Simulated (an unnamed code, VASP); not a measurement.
## BaTiO3 in VASP and in the unnamed code

```
CELL_PARAMETERS angstrom
-3.99397 0.00000 0.00000
0.00000 -3.99397 0.00000
-0.39940 0.00000 11.98231
ATOMIC_POSITIONS crystal
Ba 0.90834 0.00000 0.91665
Ba 0.97500 0.00000 0.24998
Ba 0.94167 0.00000 0.58332
Ti 0.49167 0.50000 0.08332
Ti 0.45833 0.50000 0.41665
Ti 0.42500 0.50000 0.74998
O 0.47500 0.50000 0.24998
O 0.44167 0.50000 0.58332
O 0.40834 0.50000 0.91665
O 0.49167 0.00000 0.08332
O 0.45833 0.00000 0.41665
O 0.42500 0.00000 0.74998
O 0.99167 0.50000 0.08332
O 0.95834 0.50000 0.41665
O 0.92500 0.50000 0.74998
```

Alike in both runs: task single point; functional r2SCAN; k mesh 7 × 7 × 3; occupations gaussian, width 0.05 eV; no spin polarisation.

|  | VASP | unnamed code |
| --- | --- | --- |
| version | VASP 6.6.1 | unnamed code |
| potentials or method | VASP PAW PBE potentials, release 64 (Ba_sv, Ti_sv, O) | scalar-relativistic, plane waves, PAW |
| plane-wave cutoff (eV) | 520 | 500 |
| valence electrons in the cell | 120 | 120 |

|  | VASP | unnamed code | unnamed code less VASP |
| --- | --- | --- | --- |
| gap on the k mesh at the Fermi level (eV) | 2.03 | 2.02 | -0.008 |
| least direct gap on the mesh (eV) | 2.04 | 2.02 | -0.023 |
| pressure (GPa) | 2.4 | 0.4 | -2.04 |
| traceless stress, the component that is largest in VASP (GPa) | 4.60 | 4.45 | -0.155 |
| rms of the force components (eV/Å) | 0.370 | 0.359 | -0.0109 |

VASP's potentials were made for PBE, not for r2SCAN. Atom by atom the forces differ by 0.021 eV/Å (rms over components). With one functional, cell and mesh, what is left measures potentials, basis and numerics.

Spin-orbit coupling is off throughout.

Time and hardware:

|  | VASP | unnamed code |
| --- | --- | --- |
| wall time | not given | 72 s |
| run on | 1 core | 2 threads |
| processor | Intel Xeon 6975P-C (Granite Rapids) | Arm Neoverse V1 |
| launch command | `mpirun -np 1 vasp_std > vasp.out` | `dft run input.yaml --threads 2 --pin off --max-ram 5120MiB --backend cpu --events-out ev --progress --plain --runs-dir out` |

Each time is that of a single run on a host shared with other jobs, which can slow it. A run may also have computed things that aren't shown. The unnamed code was a development build. These times show the scale of the cost.
